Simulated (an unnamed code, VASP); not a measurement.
**Ta3BN3: VASP beside the unnamed code**

```
CELL_PARAMETERS angstrom
4.28337 0.02493 0.00693
0.02493 4.18863 0.03257
0.00693 0.03257 4.35065
ATOMIC_POSITIONS crystal
Ta 0.54778 0.03139 0.02046
Ta 0.02676 0.49602 0.01523
Ta 0.99736 0.98032 0.45884
B 0.97492 0.03513 0.98024
N 0.01533 0.46653 0.52518
N 0.46907 0.99152 0.53353
N 0.46878 0.49908 0.96651
```

Change from the starting cell: cell x1, atoms moved at random (sigma 0.15 Å) and cell strained at random (1.5 %), then relaxed without symmetry.

Alike in both runs: task relaxation of cell and atoms; functional PBE; k mesh 6 × 6 × 6; occupations gaussian, width 0.2 eV; no spin polarisation.

|  | VASP | unnamed code |
| --- | --- | --- |
| version | VASP 6.6.1 | unnamed code |
| potentials or method | VASP PAW PBE potentials, release 64 (Ta_pv, B, N) | scalar-relativistic, plane waves, PAW |
| plane-wave cutoff (eV) | 600 | 420 |
| valence electrons in the cell | 51 | 57 |

The unnamed code gave:

```
gap on the k mesh at the Fermi level, each at its own relaxed structure (eV)  : none
relaxed volume (Å³/atom)                                                      : 11.78
relaxed length of the cell vector where the two differ most in proportion (Å) : 4.352
```

Problem. Estimate VASP's values.

Solution. gap on the k mesh at the Fermi level, each at its own relaxed structure (eV): none; relaxed volume (Å³/atom): 11.79; relaxed length of the cell vector where the two differ most in proportion (Å): 4.354.

A gap of «none» marks a metal or a gap that the smearing closes. VASP's potentials hold 51 valence electrons a cell and the unnamed code's 57, so a difference there can come from the potentials and not from the codes.

Neither program's run includes spin-orbit coupling.

Run times:

- unnamed code: 299 s of wall time on 1 thread of an Arm Neoverse V1, started by `dft run input.yaml --threads 1 --pin off --max-ram 2560MiB --backend cpu --events-out ev --progress --plain --runs-dir out`.

Each time is that of a single run on a host shared with other jobs, which can slow it. The unnamed code's time covers its whole relaxation, of 8 steps. The unnamed code was a development build. These times show the scale of the cost.
